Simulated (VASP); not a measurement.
Here is a VASP 6.6.1 calculation.

File INCAR:

```
PREC = Accurate
ENCUT = 600
EDIFF = 1E-6
ISMEAR = 0
SIGMA = 0.05
LREAL = F
LASPH = T
NELM = 120
ALGO = Normal
ISIF = 2
LWAVE = F
LCHARG = F
GGA = CA
NBANDS = 35
GGA_COMPAT = F
```

KPOINTS

```
Automatic mesh
0
Gamma
  6 6 6
```

Contents of POSCAR:

```
Al2O3
1.0
    4.9376066165     -2.8022842495      0.0000000000
    4.9376066165      2.8022842495      0.0000000000
    0.0000000000      0.0000000000      4.8892922639
Al O
4 6
Direct
    0.9935659178      0.6710618245      0.9310641339
    0.3289381755      0.0064340822      0.9310641339
    0.6710618245      0.9935659178      0.4310641339
    0.0064340822      0.3289381755      0.4310641339
    0.7806750411      0.2193249589      0.4923186447
    0.8985870465      0.6593069174      0.5866465438
    0.3406930826      0.1014129535      0.5866465438
    0.6593069174      0.8985870465      0.0866465438
    0.1014129535      0.3406930826      0.0866465438
    0.2193249589      0.7806750411      0.9923186447
```

Potentials or basis: VASP PAW LDA potentials, release 64 (Al, O).

Run with:

```sh
$ cat potpaw_LDA.64/Al/POTCAR potpaw_LDA.64/O/POTCAR > POTCAR
$ mpirun -np 1 vasp_std > vasp.out
```

Q: Estimate the pressure.

A: -7.0 GPa.

Q: Estimate the largest force.

A: 0.574 eV/Å.

Forces in eV/Å, atoms in the order of the input:
```
Al   0.429 -0.089  0.370
Al  -0.429 -0.089  0.370
Al   0.429  0.089  0.370
Al  -0.429  0.089  0.370
O    0.000 -0.368 -0.239
O   -0.149  0.044 -0.251
O    0.149  0.044 -0.251
O   -0.149 -0.044 -0.251
O    0.149 -0.044 -0.251
O    0.000  0.368 -0.239
```

Caveat: the cell differs from its parent crystal (strain +0.0250 x Voigt [1, 1, 0, 0, 0, 0]); the stress differs along the axes, from -11 to -2 GPa.

The LDA single point behind this (10 atoms in its input) took 4.6 min (wall time) on one MPI rank of virtual AMD Turin. The host was shared, so the time is rough.
